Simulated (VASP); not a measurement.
AlFe:

```
CELL_PARAMETERS angstrom
2.91000 0.00000 0.00000
0.00000 2.91000 0.00000
0.00000 0.00000 2.91000
ATOMIC_POSITIONS crystal
Fe 0.50000 0.50000 0.50000
Al 0.00000 0.00000 0.00000
```

* Program: VASP 6.6.1
* Task: relaxation of cell and atoms
* Functional: B3LYP
* Potentials or basis: VASP PAW PBE potentials, release 64 (Fe, Al)
* Cutoff: 600 eV
* k mesh: 5 × 5 × 5
* Occupations: fermi-dirac, width 0.05 eV
* Spin: collinear spin, ferromagnetic start
* Starting moments: [3.0, 0.0] μB

At the start: pressure -7.6 GPa; volume 12.32 Å³/atom.

**Question.** How do energy, volume and symmetry change on relaxing?

**Answer.** Over 6 steps the energy falls by 13.5 meV/atom and the volume is 11.77 Å³/atom (-4.5 %); space group Pm-3m (No. 221, to 0.1 Å) before and after; moment 0.87 μB per cell.

The path:
```csv
step,energy change (eV),largest force (eV/Å),pressure (GPa),volume (Å³)
1,0.0000,0.0000,-7.59,24.64
2,-0.0052,0.0000,7.88,22.62
3,-0.0270,0.0000,-0.16,23.55
4,-0.0270,0.0000,0.19,23.53
5,-0.0270,0.0000,-0.42,23.57
6,-0.0270,0.0000,0.05,23.54
```

Final structure:
```cif
data_structure
_symmetry_space_group_name_H-M 'P 1'
_symmetry_Int_Tables_number 1
_cell_length_a 2.8661
_cell_length_b 2.8661
_cell_length_c 2.8661
_cell_angle_alpha 90.000
_cell_angle_beta 90.000
_cell_angle_gamma 90.000
_cell_volume 23.54
loop_
_atom_site_label
_atom_site_type_symbol
_atom_site_fract_x
_atom_site_fract_y
_atom_site_fract_z
_atom_site_occupancy
Fe1 Fe 0.50000 0.50000 0.50000 1
Al1 Al 0.00000 0.00000 0.00000 1
```

Caveat: the k points lie up to 0.44 Å⁻¹ apart in the final cell; the PAW data sets were made with another functional, which shifts forces and pressure a little.

The B3LYP cell relaxation behind this (2 atoms in its input) took 90 min (wall time) on one MPI rank of Intel Xeon 8259CL. Launch command: `mpirun -np 1 vasp_std > vasp.out`. The host was shared, so the time is rough.
